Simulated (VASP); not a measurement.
Input of a VASP 6.6.1 run:

INCAR

```
SYSTEM = SnO2
ALGO = Normal ; EDIFF = 1E-6
ENCUT = 600 ; GGA = PE
GGA_COMPAT = .False. ; ISIF = 2
ISMEAR = 0 ; LASPH = .True.
LCHARG = .False. ; LREAL = .False.
LWAVE = .False. ; NBANDS = 35
NELM = 120 ; PREC = Accurate
SIGMA = 0.01
```

File KPOINTS:

```
k-points
0
Gamma
  6 6 10
  0 0 0
```

The input POSCAR:

```
SnO2
1.0
    4.7605737245      0.0000000000      0.0000000000
    0.0000000000      4.7605737245      0.0000000000
    0.0000000000      0.0000000000      3.2000802711
Sn O
2 4
Direct
    0.0000000000      0.0000000000      0.0000000000
    0.5000000000      0.5000000000      0.5000000000
    0.3058781125      0.3058781125      0.0000000000
    0.1941218875      0.8058781125      0.5000000000
    0.8058781125      0.1941218875      0.5000000000
    0.6941218875      0.6941218875      0.0000000000
```

Potentials or basis: VASP PAW PBE potentials, release 64 (Sn_d, O).

Run with:

```bash
$ cat potpaw_PBE.64/Sn_d/POTCAR potpaw_PBE.64/O/POTCAR > POTCAR
$ mpirun -np 1 vasp_std > vasp.out
```

Problem. What does it give for the band gap on the k mesh?

Solution. 1.09 eV.

Problem. Predict the pressure.

Solution. 8.2 GPa.

Forces in eV/Å, atoms in the order of the input:
```
Sn   0.000  0.000  0.000
Sn   0.000  0.000  0.000
O   -0.033 -0.033  0.000
O    0.033 -0.033  0.000
O   -0.033  0.033  0.000
O    0.033  0.033  0.000
```

Caveat: the cell stands under pressure; the structure was generated, so it needn't be the stable form of SnO2; spin-orbit coupling is left out, which moves the levels of the heavy elements.

Run time: the PBE single point behind this (6 atoms in its input) needed 2.6 min of wall time on one MPI rank of Intel Xeon 8259CL. The host was shared, so the time is rough.
